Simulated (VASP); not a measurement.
# Hf2ZrC3 (P-3m1) in VASP: further runs, part 2 of 2

VASP 6.6.1. Earlier steps stand in the parts before.

**4. Single point, PBE (14.01 Å³/atom)**

Contents of INCAR:

```
SYSTEM = Hf2ZrC3
PREC = Accurate
ENCUT = 520
EDIFF = 1E-6
ISMEAR = 0
SIGMA = 0.1
LREAL = .False.
LASPH = .True.
NELM = 100
ALGO = Normal
ISIF = 2
LWAVE = .False.
LCHARG = .False.
GGA = PE
NBANDS = 31
```

Contents of KPOINTS:

```
Automatic mesh
0
Gamma
  12 12 4
  0 0 0
```

Contents of POSCAR:

```
Hf2ZrC3
1.0
    3.4088276211      0.0000000000      0.0000000000
   -1.7044138106      2.9521313170      0.0000000000
    0.0000000000      0.0000000000      8.3527927641
Zr Hf C
1 2 3
Direct
    0.0000000000      0.0000000000      0.0000000000
    0.6666666667      0.3333333333      0.6657292572
    0.3333333333      0.6666666667      0.3342707428
    0.3333333333      0.6666666667      0.8304103384
    0.6666666667      0.3333333333      0.1695896616
    0.0000000000      0.0000000000      0.5000000000
```

Potentials or basis: VASP PAW PBE potentials, release 64 (Zr_sv, Hf_pv, C).

Run with:

```console
$ cat potpaw_PBE.64/Zr_sv/POTCAR potpaw_PBE.64/Hf_pv/POTCAR potpaw_PBE.64/C/POTCAR > POTCAR
$ mpirun -np 1 vasp_std > vasp.out
```

OUTCAR:

```text
SYSTEM = Hf2ZrC3
   PREC = Accurate
   ENCUT = 520
   EDIFF = 1E-6
   ISMEAR = 0
   LREAL = .False.
   LASPH = .True.
   NELM = 100
   ISIF = 2
   GGA = PE

 ion  position               nearest neighbor table
   1  0.000  0.000  0.000-   4 2.42   5 2.42   5 2.42   4 2.42   5 2.42   4 2.42   2 3.42   3 3.42
                             3 3.42   2 3.42   2 3.42   3 3.42
   2  0.667  0.333  0.666-   4 2.40   4 2.40   4 2.40   6 2.41   6 2.41   6 2.41   3 3.40   3 3.40
                             3 3.40   1 3.42   1 3.42   1 3.42
   3  0.333  0.667  0.334-   5 2.40   5 2.40   5 2.40   6 2.41   6 2.41   6 2.41   2 3.40   2 3.40
                             2 3.40   1 3.42   1 3.42   1 3.42
   4  0.333  0.667  0.830-   2 2.40   2 2.40   2 2.40   1 2.42   1 2.42   1 2.42
   5  0.667  0.333  0.170-   3 2.40   3 2.40   3 2.40   1 2.42   1 2.42   1 2.42
   6  0.000  0.000  0.500-   2 2.41   3 2.41   2 2.41   3 2.41   2 2.41   3 2.41

  LATTYP: Found a hexagonal cell.
 ALAT       =     3.4088276211
 C/A-ratio  =     2.4503417868

  Lattice vectors:

 A1 = (   3.4088276211,   0.0000000000,   0.0000000000)
 A2 = (  -1.7044138106,   2.9521313170,   0.0000000000)
 A3 = (   0.0000000000,   0.0000000000,   8.3527927641)

Analysis of symmetry for initial positions (statically):
=====================================================================
 Subroutine PRICEL returns:
 Original cell was already a primitive cell.

 Routine SETGRP: Setting up the symmetry group for a
 hexagonal supercell.

 Subroutine GETGRP returns: Found 12 space group operations
 (whereof 12 operations were pure point group operations)
 out of a pool of 24 trial point group operations.

The static configuration has the point symmetry D_3d.

Analysis of symmetry for dynamics (positions and initial velocities):
=====================================================================
 Subroutine PRICEL returns:
 Original cell was already a primitive cell.

 Routine SETGRP: Setting up the symmetry group for a
 hexagonal supercell.

 Subroutine GETGRP returns: Found 12 space group operations
 (whereof 12 operations were pure point group operations)
 out of a pool of 24 trial point group operations.

The dynamic configuration has the point symmetry D_3d.

 Subroutine INISYM returns: Found 12 space group operations
 (whereof 12 operations are pure point group operations),
 and found     1 'primitive' translations

----------------------------------------------------------------------------------------

                                     Primitive cell

  volume of cell :      84.0567

  direct lattice vectors                    reciprocal lattice vectors
     3.408827621  0.000000000  0.000000000     0.293355990  0.169369160  0.000000000
    -1.704413811  2.952131317  0.000000000     0.000000000  0.338738319  0.000000000
     0.000000000  0.000000000  8.352792764     0.000000000  0.000000000  0.119720437

  length of vectors
     3.408827621  3.408827621  8.352792764     0.338738319  0.338738319  0.119720437

  position of ions in fractional coordinates (direct lattice)
     0.000000000  0.000000000  0.000000000
     0.666666667  0.333333333  0.665729257
     0.333333333  0.666666667  0.334270743
     0.333333333  0.666666667  0.830410338
     0.666666667  0.333333333  0.169589662
     0.000000000  0.000000000  0.500000000

  ion indices of the primitive-cell ions
   primitive index   ion index
[... 21 lines left out ...]

  Length of vectors
     0.028228193  0.028228193  0.029930109

  Shift w.r.t. Gamma in fractional coordinates (k-lattice)
     0.000000000  0.000000000  0.000000000

 Subroutine IBZKPT returns following result:
 ===========================================

 Found     69 irreducible k-points:

 Following reciprocal coordinates:
            Coordinates               Weight
  0.000000  0.000000  0.000000      1.000000
  0.083333  0.000000  0.000000      6.000000
  0.166667 -0.000000  0.000000      6.000000
  0.250000  0.000000  0.000000      6.000000
  0.333333  0.000000  0.000000      6.000000
  0.416667  0.000000  0.000000      6.000000
[... 16 lines left out ...]
  0.166667 -0.000000  0.250000      6.000000
  0.000000  0.166667  0.250000      6.000000
 [... further k-points ...]
   k-points           NKPTS =     69   k-points in BZ     NKDIM =     69   number of bands    NBANDS=     31
   number of dos      NEDOS =    301   number of ions     NIONS =      6
   total plane-waves  NPLWV =  50176
   dimension x,y,z NGX =    28 NGY =   28 NGZ =   64
   dimension x,y,z NGXF=    56 NGYF=   56 NGZF=  128
   ions per type =               1   2   3
   NGX,Y,Z   is equivalent  to a cutoff of  13.66, 13.66, 12.74 a.u.
   NGXF,Y,Z  is equivalent  to a cutoff of  27.31, 27.31, 25.48 a.u.
 SYSTEM =  Hf2ZrC3
   PREC   = accura    normal or accurate (medium, high low for compatibility)
   ISTART =      0    job   : 0-new  1-cont  2-samecut
   ICHARG =      2    charge: 1-file 2-atom 10-const
   ISPIN  =      1    spin polarized calculation?
   LNONCOLLINEAR =      F non collinear calculations
   LSORBIT =      F    spin-orbit coupling
   LASPH  =      T    aspherical Exc in radial PAW
   ENCUT  =  520.0 eV  38.22 Ry    6.18 a.u.   6.34  6.34 15.53*2*pi/ulx,y,z
   NELM   =    100;   NELMIN=  2; NELMDL= -5     # of ELM steps
   EDIFF  = 0.1E-05   stopping-criterion for ELM
   LREAL  =      F    real-space projection
[... 7 lines left out ...]
   TEBEG  =    0.0;   TEEND  =   0.0 temperature during run
   PSTRESS=    0.0 pullay stress
   NELECT =      44.0000    total number of electrons
   NUPDOWN=      -1.0000    fix difference up-down
   EMIN   =  10.00;   EMAX   =-10.00  energy-range for DOS
   EFERMI =   0.00;   METHOD = LEGACY
   ISMEAR =     0;   SIGMA  =   0.10  broadening in eV -4-tet -1-fermi 0-gaus
   EFERMI_NEDOS =   21; number of points for ismear=-14 and -15
   IALGO  =     38    algorithm
   IMIX   =      4    mixing-type and parameters
     AMIX     =   0.40;   BMIX     =  1.00
     AMIX_MAG =   1.60;   BMIX_MAG =  1.00
  volume/ion in A,a.u.               =      14.01        94.54
  Fermi-wavevector in a.u.,A,eV,Ry     =   1.319375  2.493257 23.684347  1.740750
  Thomas-Fermi vector in A             =   2.449278
   LORBIT       =      0    0 simple, 1 ext, 2 COOP (PROOUT), +10 PAW based schemes
   GGA     = PE    functional components
   LHFCALC =     F    Hartree Fock is set to
   AEXX    =    0.0000 exact exchange contribution
   IVDW    =     0    specifies the selected vdW correction
   LEPSILON=     F    determine dielectric tensor
   LRPA    =     F    only Hartree local field effects (RPA)
 non-spin polarized calculation
 Gauss-broadening in eV      SIGMA  =   0.10
  energy-cutoff  :      520.00
  volume of cell :       84.06
 maximum number of plane-waves:      2294
 NGX is ok and might be reduce to    28
   NGX = 13   NGY = 13   NGZ = 31

 number of electron      43.9999999 magnetization

 Free energy of the ion-electron system (eV)
  ---------------------------------------------------
  ext. energy  EPLUGINS =         0.00000000
  ---------------------------------------------------
  free energy    TOTEN  =       -61.05856330 eV

  energy without entropy =      -61.05503679  energy(sigma->0) =      -61.05680004

 E-fermi :   6.3535     XC(G=0): -11.7592

 val. band max:        6.3299737250   @ k =   0.0833   0.0000   0.0000
 cond. band min:       6.4199964840   @ k =  -0.0833   0.4167   0.2500
 fundamental gap:      0.0900227591
 Fermi energy:         6.3535082889

 k-point     1 :       0.0000    0.0000    0.0000
  band No.  band energies     occupation
      1     -42.1426      2.00000
      2     -24.0281      2.00000
      3     -23.8068      2.00000
      4     -23.7251      2.00000
      5     -23.7251      2.00000
      6     -23.7000      2.00000
[... 805 lines left out ...]
     30      10.6102      0.00000
     31      10.9198      0.00000

 [... further k-points ...]
[... 5 lines left out ...]
  --------------------------------------------------------------------------------------
  -------------------------------------------------------------------------------------
  Total       -9.7683402     -9.7683402     -9.7567920      0.0000000      0.0000000     -0.0000000
  in kB     -186.1911095   -186.1911095   -185.9709928      0.0000000      0.0000000     -0.0000000
  external PRESSURE =    -186.1177373 kB  Pullay stress =       0.0000000 kB

 VOLUME and BASIS-vectors are now :
 -----------------------------------------------------------------------------
  energy-cutoff  :      520.00
  volume of cell :       84.06
      direct lattice vectors                 reciprocal lattice vectors
     3.408827621  0.000000000  0.000000000     0.293355990  0.169369160  0.000000000
    -1.704413811  2.952131317  0.000000000     0.000000000  0.338738319  0.000000000
     0.000000000  0.000000000  8.352792764     0.000000000  0.000000000  0.119720437

 POSITION                                       TOTAL-FORCE (eV/Angst)
 -----------------------------------------------------------------------------------
      0.00000      0.00000      0.00000        -0.000000      0.000000      0.000000
      1.70441      0.98404      5.56070         0.000000     -0.000000     -0.024056
     -0.00000      1.96809      2.79209        -0.000000      0.000000      0.024056
     -0.00000      1.96809      6.93625         0.000000      0.000000     -0.033828
      1.70441      0.98404      1.41655        -0.000000      0.000000      0.033828
      0.00000      0.00000      4.17640        -0.000000      0.000000      0.000000
 -----------------------------------------------------------------------------------
    total drift:                               -0.000000     -0.000000      0.000000

  FREE ENERGIE OF THE ION-ELECTRON SYSTEM (eV)
  ---------------------------------------------------
  free  energy   TOTEN  =       -61.0585632959 eV

  energy  without entropy=      -61.0550367888  energy(sigma->0) =      -61.05680004
```

OSZICAR:

```text
N       E                     dE             d eps       ncg     rms          rms(c)
DAV:   1     0.232999388875E+03    0.23300E+03   -0.23712E+04  4278   0.139E+03
DAV:   2    -0.549101185282E+02   -0.28791E+03   -0.27642E+03  5260   0.347E+02
DAV:   3    -0.707628623531E+02   -0.15853E+02   -0.15572E+02  6577   0.627E+01
DAV:   4    -0.712787007085E+02   -0.51584E+00   -0.51529E+00  6149   0.983E+00
DAV:   5    -0.712867101593E+02   -0.80095E-02   -0.80081E-02  6030   0.127E+00    0.698E+01
DAV:   6    -0.613824043669E+02    0.99043E+01   -0.72088E+01  4927   0.275E+01    0.469E+01
DAV:   7    -0.612034637581E+02    0.17894E+00   -0.68246E+00  5450   0.101E+01    0.263E+01
DAV:   8    -0.610942246259E+02    0.10924E+00   -0.90942E-01  5597   0.480E+00    0.855E+00
DAV:   9    -0.610612928179E+02    0.32932E-01   -0.32136E-01  5313   0.236E+00    0.395E+00
DAV:  10    -0.610587360626E+02    0.25568E-02   -0.22446E-02  5672   0.873E-01    0.274E-01
DAV:  11    -0.610585977424E+02    0.13832E-03   -0.16868E-03  5496   0.221E-01    0.917E-02
DAV:  12    -0.610585622933E+02    0.35449E-04   -0.12444E-04  5729   0.639E-02    0.125E-01
DAV:  13    -0.610585633968E+02   -0.11035E-05   -0.14713E-05  5285   0.243E-02    0.973E-03
DAV:  14    -0.610585632959E+02    0.10093E-06   -0.37711E-06  5649   0.864E-03
   1 F= -.61058563E+02 E0= -.61056800E+02  d E =-.352651E-02
```

Wall time 5 min (1 thread of Intel Xeon 8259CL, shared host); peak memory 0.33 GiB.

What came out:

```yaml
Free_energy: -61.0586 eV
Pressure: -18.6 GPa
Largest_force: 0.034 eV/Å
Band_gap_on_the_k_mesh: zero (bands 22 and 23 overlap by 1.31 eV)
```

Forces on the atoms (eV/Å):
```
Zr   0.000  0.000  0.000
Hf   0.000  0.000 -0.024
Hf   0.000  0.000  0.024
C    0.000  0.000 -0.034
C    0.000  0.000  0.034
C    0.000  0.000  0.000
```

Caveat: the cell stands under tension; spin-orbit coupling is left out, which moves the levels of the heavy elements.

**5. Summary**

```csv
task,cell,k mesh,cutoff (eV),gap on the mesh (eV),pressure (GPa),largest force (eV/Å)
relaxation of cell and atoms,"relaxed from a = 3.306, b = 3.306, c = 16.132 Å, angles 90.0, 90.0, 120.0°, 12 atoms, atomic positions A",12 × 12 × 2,600,none,0.0,0.01
single point,"a = 3.367, b = 3.367, c = 8.251 Å, angles 90.0, 90.0, 120.0°, 6 atoms, atomic positions B",12 × 12 × 4,520,none,-12.4,0.05
single point,"a = 3.409, b = 3.409, c = 8.353 Å, angles 90.0, 90.0, 120.0°, 6 atoms, atomic positions C",12 × 12 × 4,520,none,-18.6,0.03
```

Alike in all rows: level PBE; potentials or basis VASP PAW PBE potentials, release 64 (Zr_sv, Hf_pv, C); no spin polarisation; smearing gaussian 0.1 eV.

Caveats: spin-orbit coupling is left out, which moves the levels of the heavy elements; the cell stands under tension (at least some runs).

Absolute energies hang on the potentials; compare differences alone.

The gap in the log of VASP goes by the Fermi energy; the results here count the filled bands.